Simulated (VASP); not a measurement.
PbS, 4 atoms in the cell. The typed cell holds 4 atoms: a = 4.249 Å, b = 4.249 Å, c = 6.010 Å, α = 90.00°, β = 90.00°, γ = 90.00°. 

```yaml
Program: VASP 6.6.1
Task: single point
Functional: PBE
Potentials_or_basis: VASP PAW PBE potentials, release 64 (Pb_d, S)
Cutoff: 500 eV
k_mesh: 8 × 8 × 6
Occupations: gaussian, width 0.02 eV
Spin: no spin polarisation
Dipole_correction: no
Further_INCAR_settings: ALGO = Normal; EDIFF = 1e-06; NBANDS = 28
```

Potentials or basis: VASP PAW PBE potentials, release 64 (Pb_d, S).

Command:

```sh
$ cat potpaw_PBE.64/Pb_d/POTCAR potpaw_PBE.64/S/POTCAR > POTCAR
$ mpirun -np 1 vasp_std > vasp.out
```

Hardware: 1 thread of Intel(R) Xeon(R) Processor (Emerald Rapids) (shared host).

Question: How long does it take, and how much memory?

Answer: Run time: 94 s on 1 thread of Intel(R) Xeon(R) Processor (Emerald Rapids), on a shared host, peak memory 0.3 GiB. Counts: scf iterations 13, k points 60.
